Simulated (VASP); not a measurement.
Crystal: Zn.

```
Zn
1.0
     2.67000    0.00000    0.00000
    -1.33500    2.31229    0.00000
     0.00000    0.00000    4.96600
Zn
2
Cartesian
  0.0000 1.5415 1.2415
  1.3350 0.7708 3.7245
```

| Property | Result |
| --- | --- |
| Program | VASP 6.6.1 |
| Task | relaxation of cell and atoms |
| Functional | PBEsol |
| Potentials or basis | VASP PAW PBE potentials, release 64 (Zn) |
| Cutoff | 600 eV |
| k mesh | 14 × 14 × 7 |
| Occupations | methfessel-paxton, width 0.1 eV |
| Spin | no spin polarisation |

At the start: pressure -5.5 GPa; volume 15.33 Å³/atom.

Task: Where does the relaxation end?

Result: Over 12 steps the energy falls by 25.2 meV/atom and the volume is 14.07 Å³/atom (-8.2 %); space group P6_3/mmc (No. 194, to 0.1 Å) before and after.

The path:
| step | energy change (eV) | largest force (eV/Å) | pressure (GPa) | volume (Å³) |
| --- | --- | --- | --- | --- |
| 1 | 0.0000 | 0.0000 | -5.54 | 30.66 |
| 2 | -0.0426 | 0.0000 | 0.42 | 28.37 |
| 3 | -0.0426 | 0.0000 | 0.07 | 28.45 |
| 4 | -0.0471 | 0.0000 | 0.17 | 28.31 |
| 5 | -0.0479 | 0.0000 | 0.23 | 28.24 |
| 6 | -0.0492 | 0.0000 | 0.34 | 28.11 |
| 7 | -0.0471 | 0.0000 | 0.78 | 27.83 |
| 8 | -0.0499 | 0.0000 | 0.42 | 28.04 |
| 9 | -0.0497 | 0.0000 | 0.66 | 27.94 |
| 10 | -0.0502 | 0.0000 | 0.61 | 28.00 |
| 11 | -0.0501 | 0.0000 | -0.50 | 28.30 |
| 12 | -0.0504 | 0.0000 | 0.07 | 28.13 |

Final structure:
```yaml
crystal:
  lattice:
    - [2.64370, 0.00000, 0.00000]
    - [-1.32185, 2.28951, 0.00000]
    - [0.00000, 0.00000, 4.64825]
  atoms:
    - { symbol: Zn, position: [0.33333, 0.66667, 0.25000] }
    - { symbol: Zn, position: [0.66667, 0.33333, 0.75000] }
```

Caveat: the PAW data sets were made with another functional, which shifts forces and pressure a little.

The PBEsol cell relaxation behind this (2 atoms in its input) needed 5.3 min on one MPI rank of Intel Xeon Platinum 8259CL (Skylake/Cascade Lake). The command was `mpirun -np 1 vasp_std > vasp.out`. The host was shared, so the time is rough.
